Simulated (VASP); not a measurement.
**Na: single point with LDA**

Na:

```
Na
1.0
     0.00000    2.68121    2.68121
     2.68121    0.00000    2.68121
     2.68121    2.68121    0.00000
Na
2
Direct
  0.87500 0.87500 0.87500
  0.12500 0.12500 0.12500
```

This isn't the form of Na at room conditions, which is bcc.

| Quantity | Value |
| --- | --- |
| Program | VASP 6.6.1 |
| Task | single point |
| Functional | LDA |
| Potentials or basis | VASP PAW LDA potentials, release 64 (Na_pv) |
| Cutoff | 520 eV |
| k mesh | 10 × 10 × 10 |
| Occupations | fermi-dirac, width 0.08 eV |
| Spin | no spin polarisation |

```yaml
Pressure: 16.4 GPa
Band_gap_on_the_k_mesh: zero (bands 7 and 8 overlap by 1.39 eV)
```

Levels at points of the mesh, in eV from the Fermi level:
```tsv
k point	band 3	band 4	band 5	band 6	band 7	band 8	band 9	band 10	band 11	band 12
(0.00, 0.00, 0.00)	-26.61	-26.12	-26.12	-26.12	-5.04	8.58	8.58	8.58	8.75	8.75
(0.50, 0.00, 0.00)	-26.67	-26.11	-26.05	-26.05	-1.36	-0.74	7.02	7.02	8.22	8.22
(0.50, 0.50, 0.00)	-26.39	-26.39	-25.98	-25.98	0.06	0.06	4.69	4.69	5.53	5.53
```

Run time: 14 s on 1 thread of Intel(R) Xeon(R) Platinum 8275CL CPU @ 3.00GHz (Skylake/Cascade Lake), on a shared host, peak memory 0.14 GiB.

Caveat: the cell stands under pressure.
